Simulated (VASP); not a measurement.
Input of a VASP 6.6.1 run:

The input INCAR:

```
SYSTEM = YN
PREC = Accurate
ENCUT = 600
EDIFF = 1E-6
ISMEAR = -1
SIGMA = 0.01
LREAL = .False.
LASPH = .True.
NELM = 200
ALGO = Normal
ISIF = 2
LWAVE = .False.
LCHARG = .True.
ISPIN = 2
MAGMOM = -0.04 0
LORBIT = 11
LMAXMIX = 4
GGA = LIBXC
LIBXC1 = GGA_X_PBE
LIBXC2 = GGA_C_LYP
LELF = .True.
LVHAR = .True.
NBANDS = 19
GGA_COMPAT = .False.
```

File KPOINTS:

```
regular mesh
0
Gamma
  9 9 9
  0 0 0
```

The input POSCAR:

```
YN
1.0
    0.0000000000      2.4791578972      2.4791578972
    2.4791578972      0.0000000000      2.4791578972
    2.4791578972      2.4791578972      0.0000000000
Y N
1 1
Direct
    0.0000000000      0.0000000000      0.0000000000
    0.5000000000      0.5000000000      0.5000000000
```

Potentials or basis: VASP PAW PBE potentials, release 64 (Y_sv, N).

The run is started by

```bash
$ cat potpaw_PBE.64/Y_sv/POTCAR potpaw_PBE.64/N/POTCAR > POTCAR
$ mpirun -np 1 vasp_std > vasp.out
```

Question: Estimate the net moment.

Answer: 0.00 μB per cell.

Question: Estimate the pressure.

Answer: -0.2 GPa.

Question: Predict the band gap on the k mesh.

Answer: 0.44 eV (least direct gap 0.86 eV).

Caveat: semilocal functionals underestimate gaps, and a narrow one can read as zero; the PAW data sets were made with another functional, which shifts forces and pressure a little; an odd mesh through Γ misses points on the zone boundary, where band edges can lie.

The VASP run behind this (2 atoms in its input) needed 31 s on one MPI rank of Intel Xeon 6975P-C (Granite Rapids). The host was shared, so the time is rough.
